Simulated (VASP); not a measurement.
**LaNi2Se2: single point with PBE**

The system is LaNi2Se2.

```xyz
5
Lattice="0.0000 4.2679 0.0000 4.2679 0.0000 0.0000 2.1340 2.1340 -4.9120" Properties=species:S:1:pos:R:3 pbc="T T T"
Se    2.1340    2.1340   -1.2280
Se    4.2679    4.2679   -3.6840
Ni    2.1340    4.2679   -2.4560
Ni    4.2679    2.1340   -2.4560
La    0.0000    0.0000    0.0000
```

```json
{
 "Program": "VASP 6.6.1",
 "Task": "single point",
 "Functional": "PBE",
 "Potentials or basis": "VASP PAW PBE potentials, release 64 (Se, Ni, La)",
 "Cutoff": "520 eV",
 "k mesh": "9 × 9 × 9",
 "Occupations": "fermi-dirac, width 0.1 eV",
 "Spin": "no spin polarisation",
 "Dipole correction": "no",
 "k mesh for the DOS": "14 × 14 × 14",
 "Occupations for the DOS": "tetrahedron",
 "Further INCAR settings": "ALGO = Normal; EDIFF = 1e-06; NBANDS = 30"
}
```

```yaml
Valence_electrons_inside_the_program's_atomic_spheres: Se 3.87; Ni 9.27; La 8.54
```

Levels at points of the mesh, in eV from the Fermi level:
| k point | band 18 | band 19 | band 20 | band 21 | band 22 | band 23 | band 24 | band 25 |
| --- | --- | --- | --- | --- | --- | --- | --- | --- |
| (0.00, 0.00, 0.00) | -1.44 | -1.21 | -0.74 | -0.64 | -0.64 | 1.02 | 1.13 | 1.81 |
| (0.50, 0.00, 0.00) | -1.54 | -0.99 | -0.51 | -0.48 | -0.11 | 0.83 | 1.36 | 1.78 |
| (0.50, 0.50, 0.00) | -1.45 | -1.39 | -0.84 | -0.80 | -0.71 | 1.39 | 1.74 | 1.80 |
| (0.00, 0.00, 0.50) | -1.19 | -0.74 | -0.63 | -0.10 | 0.54 | 0.54 | 1.08 | 1.39 |

It took 11 min on 1 thread of Intel(R) Xeon(R) Platinum 8259CL CPU @ 2.50GHz (Skylake/Cascade Lake), with other jobs on the host, peak memory 0.78 GiB.

Caveat: spin-orbit coupling is left out, which moves the levels of the heavy elements; the run has no spin polarisation. Spin polarisation is off, so any magnetic state and its effect on volume and gap are missing.
